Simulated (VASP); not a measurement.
# MoSeS in VASP: relaxation of the atoms with LDA

Aim: the relaxation of the atoms of MoSeS with LDA.

Everything below comes from runs of VASP 6.6.1. Logs are shortened: lines on timing, memory, paths and dates and some standing lists are left out, and cuts for length are marked.

### 1 The cell of the first run

The cell holds a slab with vacuum, 3 atoms: a = 3.230 Å, b = 3.230 Å, c = 20.000 Å, α = 90.00°, β = 90.00°, γ = 120.00°.

### 2 Relaxation of the atoms, LDA

Contents of INCAR:

```
PREC = Accurate
ENCUT = 450
EDIFF = 1E-7
ISMEAR = 0
SIGMA = 0.01
LREAL = False
LASPH = True
NELM = 120
ALGO = Normal
ISIF = 2
LWAVE = False
LCHARG = False
GGA = CA
IBRION = 2
NSW = 60
EDIFFG = -0.001
GGA_COMPAT = False
NELMIN = 4
```

Contents of KPOINTS:

```
regular mesh
0
Gamma
  12 12 1
```

Contents of POSCAR:

```
MoSeS
1.0
    3.2300000000      0.0000000000      0.0000000000
   -1.6150000000      2.7972620542      0.0000000000
    0.0000000000      0.0000000000     20.0000000000
Mo S Se
1 1 1
Direct
    0.3333333333      0.6666666667      0.5000000000
    0.6666666667      0.3333333333      0.5765000000
    0.6666666667      0.3333333333      0.4150000000
```

Potentials or basis: VASP PAW LDA potentials, release 64 (Mo_sv, S, Se).

Launch:

```
$ cat potpaw_LDA.64/Mo_sv/POTCAR potpaw_LDA.64/S/POTCAR potpaw_LDA.64/Se/POTCAR > POTCAR
$ mpirun -np 1 vasp_std > vasp.out
```

OUTCAR:

```text
PREC = Accurate
   ENCUT = 450
   EDIFF = 1E-7
   ISMEAR = 0
   LREAL = False
   LASPH = True
   NELM = 120
   ISIF = 2
   GGA = CA
   IBRION = 2
   NSW = 60
   EDIFFG = -0.001
   NELMIN = 4

 ion  position               nearest neighbor table
   1  0.333  0.667  0.500-   2 2.41   2 2.41   2 2.41   3 2.52   3 2.52   3 2.52
   2  0.667  0.333  0.577-   1 2.41   1 2.41   1 2.41
   3  0.667  0.333  0.415-   1 2.52   1 2.52   1 2.52

  LATTYP: Found a hexagonal cell.
 ALAT       =     3.2300000000
 C/A-ratio  =     6.1919504644

  Lattice vectors:

 A1 = (   3.2300000000,   0.0000000000,   0.0000000000)
 A2 = (  -1.6150000000,   2.7972620542,   0.0000000000)
 A3 = (   0.0000000000,   0.0000000000,  20.0000000000)

Analysis of symmetry for initial positions (statically):
=====================================================================
 Subroutine PRICEL returns:
 Original cell was already a primitive cell.

 Routine SETGRP: Setting up the symmetry group for a
 hexagonal supercell.

 Subroutine GETGRP returns: Found  6 space group operations
 (whereof  6 operations were pure point group operations)
 out of a pool of 24 trial point group operations.

The static configuration has the point symmetry C_3v.

Analysis of symmetry for dynamics (positions and initial velocities):
=====================================================================
 Subroutine PRICEL returns:
 Original cell was already a primitive cell.

 Routine SETGRP: Setting up the symmetry group for a
 hexagonal supercell.

 Subroutine GETGRP returns: Found  6 space group operations
 (whereof  6 operations were pure point group operations)
 out of a pool of 24 trial point group operations.

The dynamic configuration has the point symmetry C_3v.

 Subroutine INISYM returns: Found  6 space group operations
 (whereof  6 operations are pure point group operations),
 and found     1 'primitive' translations

----------------------------------------------------------------------------------------

                                     Primitive cell

  volume of cell :     180.7031

  direct lattice vectors                    reciprocal lattice vectors
     3.230000000  0.000000000  0.000000000     0.309597523  0.178746213  0.000000000
    -1.615000000  2.797262054  0.000000000     0.000000000  0.357492427  0.000000000
     0.000000000  0.000000000 20.000000000     0.000000000  0.000000000  0.050000000

  length of vectors
     3.230000000  3.230000000 20.000000000     0.357492427  0.357492427  0.050000000

  position of ions in fractional coordinates (direct lattice)
     0.333333333  0.666666667  0.500000000
     0.666666667  0.333333333  0.576500000
     0.666666667  0.333333333  0.415000000

  ion indices of the primitive-cell ions
   primitive index   ion index
                 1           1
                 2           2
                 3           3

----------------------------------------------------------------------------------------

 KPOINTS: regular mesh

Automatic generation of k-mesh.
 Grid dimensions read from file:
 generate k-points for:   12   12    1

 Generating k-lattice:

  Cartesian coordinates                     Fractional coordinates (reciprocal lattice)
     0.025799794  0.014895518  0.000000000     0.083333333 -0.000000000  0.000000000
     0.000000000  0.029791036  0.000000000     0.000000000  0.083333333  0.000000000
     0.000000000  0.000000000  0.050000000     0.000000000  0.000000000  1.000000000

  Length of vectors
     0.029791036  0.029791036  0.050000000

  Shift w.r.t. Gamma in fractional coordinates (k-lattice)
     0.000000000  0.000000000  0.000000000

 Subroutine IBZKPT returns following result:
 ===========================================

 Found     19 irreducible k-points:

 Following reciprocal coordinates:
            Coordinates               Weight
  0.000000  0.000000  0.000000      1.000000
  0.083333  0.000000  0.000000      6.000000
  0.166667  0.000000  0.000000      6.000000
  0.250000  0.000000  0.000000      6.000000
  0.333333  0.000000  0.000000      6.000000
  0.416667  0.000000  0.000000      6.000000
[... 11 lines left out ...]
  0.333333  0.250000  0.000000     12.000000
  0.333333  0.333333  0.000000      2.000000
   k-points           NKPTS =     19   k-points in BZ     NKDIM =     19   number of bands    NBANDS=     17
   number of dos      NEDOS =    301   number of ions     NIONS =      3
   total plane-waves  NPLWV =  80640
   dimension x,y,z NGX =    24 NGY =   24 NGZ =  140
   dimension x,y,z NGXF=    48 NGYF=   48 NGZF=  280
   ions per type =               1   1   1
   NGX,Y,Z   is equivalent  to a cutoff of  12.35, 12.35, 11.64 a.u.
   NGXF,Y,Z  is equivalent  to a cutoff of  24.71, 24.71, 23.27 a.u.
 SYSTEM =  unknown system
   PREC   = accura    normal or accurate (medium, high low for compatibility)
   ISTART =      0    job   : 0-new  1-cont  2-samecut
   ICHARG =      2    charge: 1-file 2-atom 10-const
   ISPIN  =      1    spin polarized calculation?
   LNONCOLLINEAR =      F non collinear calculations
   LSORBIT =      F    spin-orbit coupling
   LASPH  =      T    aspherical Exc in radial PAW
   ENCUT  =  450.0 eV  33.07 Ry    5.75 a.u.   5.59  5.59 34.59*2*pi/ulx,y,z
   NELM   =    120;   NELMIN=  4; NELMDL= -5     # of ELM steps
   EDIFF  = 0.1E-06   stopping-criterion for ELM
   LREAL  =      F    real-space projection
   EDIFFG = -.1E-02   stopping-criterion for IOM
   NSW    =     60    number of steps for IOM
   IBRION =      2    ionic relax: 0-MD 1-quasi-New 2-CG
   NFREE  =      1    steps in history (QN), initial steepest desc. (CG)
   ISIF   =      2    stress and relaxation
   ISYM   =      2    0-nonsym 1-usesym 2-fastsym
   POTIM  = 0.5000    time-step for ionic-motion
   TEBEG  =    0.0;   TEEND  =   0.0 temperature during run
   PSTRESS=    0.0 pullay stress
   NELECT =      26.0000    total number of electrons
   NUPDOWN=      -1.0000    fix difference up-down
   EMIN   =  10.00;   EMAX   =-10.00  energy-range for DOS
   EFERMI =   0.00;   METHOD = LEGACY
   ISMEAR =     0;   SIGMA  =   0.01  broadening in eV -4-tet -1-fermi 0-gaus
   EFERMI_NEDOS =   21; number of points for ismear=-14 and -15
   IALGO  =     38    algorithm
   IMIX   =      4    mixing-type and parameters
     AMIX     =   0.40;   BMIX     =  1.00
     AMIX_MAG =   1.60;   BMIX_MAG =  1.00
  volume/ion in A,a.u.               =      60.23       406.48
  Fermi-wavevector in a.u.,A,eV,Ry     =   0.857849  1.621099 10.012588  0.735904
  Thomas-Fermi vector in A             =   1.974964
   LORBIT       =      0    0 simple, 1 ext, 2 COOP (PROOUT), +10 PAW based schemes
   GGA     = CA    functional components
   LHFCALC =     F    Hartree Fock is set to
   AEXX    =    0.0000 exact exchange contribution
   IVDW    =     0    specifies the selected vdW correction
   LEPSILON=     F    determine dielectric tensor
   LRPA    =     F    only Hartree local field effects (RPA)
 conjugate gradient relaxation of ions
 non-spin polarized calculation
 Gauss-broadening in eV      SIGMA  =   0.01
  energy-cutoff  :      450.00
  volume of cell :      180.70
 maximum number of plane-waves:      3993
 NGX is ok and might be reduce to    24
   NGX = 11   NGY = 11   NGZ = 69

--------------------------------------- Ionic step        1  -------------------------------------------

 number of electron      26.0000000 magnetization

 Free energy of the ion-electron system (eV)
  ---------------------------------------------------
  ext. energy  EPLUGINS =         0.00000000
  ---------------------------------------------------
  free energy    TOTEN  =       -23.38433802 eV

  energy without entropy =      -23.38433802  energy(sigma->0) =      -23.38433802

------------------------ aborting loop because EDIFF is reached ----------------------------------------

  FORCE on cell =-STRESS in cart. coord.  units (eV):
  Direction    XX          YY          ZZ          XY          YZ          ZX
  --------------------------------------------------------------------------------------
  -------------------------------------------------------------------------------------
  Total       -1.7971296     -1.7971296     -1.4792570     -0.0000000     -0.0000000      0.0000000
  in kB      -15.9339813    -15.9339813    -13.1156119     -0.0000000     -0.0000000      0.0000000
  external PRESSURE =     -14.9945249 kB  Pullay stress =       0.0000000 kB

 VOLUME and BASIS-vectors are now :
 -----------------------------------------------------------------------------
  energy-cutoff  :      450.00
  volume of cell :      180.70
      direct lattice vectors                 reciprocal lattice vectors
     3.230000000  0.000000000  0.000000000     0.309597523  0.178746213  0.000000000
    -1.615000000  2.797262054  0.000000000     0.000000000  0.357492427  0.000000000
     0.000000000  0.000000000 20.000000000     0.000000000  0.000000000  0.050000000
[... 112 lines left out ...]
 POSITION                                       TOTAL-FORCE (eV/Angst)
 -----------------------------------------------------------------------------------
     -0.00000      1.86484      9.99827         0.000000      0.000000      0.141734
      1.61500      0.93242     11.50430        -0.000000     -0.000000     -0.048899
      1.61500      0.93242      8.32743        -0.000000      0.000000     -0.092835
 -----------------------------------------------------------------------------------
    total drift:                                0.000000     -0.000000     -0.000486

  FREE ENERGIE OF THE ION-ELECTRON SYSTEM (eV)
  ---------------------------------------------------
  free  energy   TOTEN  =       -23.3955500839 eV

  energy  without entropy=      -23.3955500839  energy(sigma->0) =      -23.39555008

--------------------------------------- Ionic step        5  -------------------------------------------

 number of electron      26.0000004 magnetization

 Free energy of the ion-electron system (eV)
  ---------------------------------------------------
  ext. energy  EPLUGINS =         0.00000000
  ---------------------------------------------------
  free energy    TOTEN  =       -23.39592666 eV

  energy without entropy =      -23.39592666  energy(sigma->0) =      -23.39592666

 E-fermi :  -1.8512     XC(G=0):  -3.9745

 val. band max:       -2.0106214728   @ k =   0.0000   0.0000   0.0000
 cond. band min:      -0.5017034755   @ k =   0.3333   0.3333   0.0000
 fundamental gap:      1.5089179973
 Fermi energy:        -1.8511724006

 k-point     1 :       0.0000    0.0000    0.0000
  band No.  band energies     occupation
      1     -62.4816      2.00000
      2     -36.8472      2.00000
      3     -36.6335      2.00000
      4     -36.6335      2.00000
      5     -16.3512      2.00000
      6     -14.9260      2.00000
[... 9 lines left out ...]
     16       1.2187      0.00000
     17       1.2187      0.00000
[... 380 lines left out ...]
 POSITION                                       TOTAL-FORCE (eV/Angst)
 -----------------------------------------------------------------------------------
     -0.00000      1.86484     10.00155        -0.000000     -0.000000     -0.000155
      1.61500      0.93242     11.50395        -0.000000      0.000000      0.000203
      1.61500      0.93242      8.32450         0.000000      0.000000     -0.000048
 -----------------------------------------------------------------------------------
    total drift:                                0.000000     -0.000000     -0.000290

  FREE ENERGIE OF THE ION-ELECTRON SYSTEM (eV)
  ---------------------------------------------------
  free  energy   TOTEN  =       -23.3959266587 eV

  energy  without entropy=      -23.3959266587  energy(sigma->0) =      -23.39592666

 reached required accuracy - stopping structural energy minimisation
```

It took 3.4 min on 1 thread of Intel Xeon Platinum 8259CL at 2.50GHz (Skylake/Cascade Lake), shared host; peak memory 0.25 GiB.

Results:

```
Free energy               : -23.3959 eV
Energy gained by relaxing : 3.9 meV/atom
Ionic steps               : 5
Band gap on the k mesh    : 1.51 eV (least direct gap 1.59 eV)
```

Step by step:
| step | energy change (eV) | largest force (eV/Å) | pressure (GPa) |
| --- | --- | --- | --- |
| 1 | 0.0000 | 0.4934 | -1.50 |
| 2 | -0.0111 | 0.1206 | -0.88 |
| 3 | -0.0112 | 0.1372 | -0.81 |
| 4 | -0.0112 | 0.1417 | -0.74 |
| 5 | -0.0116 | 0.0002 | -0.78 |

Final structure:
```yaml
crystal:
  lattice:
    - [3.23000, 0.00000, 0.00000]
    - [-1.61500, 2.79726, 0.00000]
    - [0.00000, 0.00000, 20.00000]
  atoms:
    - { symbol: Mo, position: [0.33333, 0.66667, 0.50008] }
    - { symbol: S, position: [0.66667, 0.33333, 0.57520] }
    - { symbol: Se, position: [0.66667, 0.33333, 0.41623] }
```

Caveat: there is no dipole correction, which matters where the two faces differ.
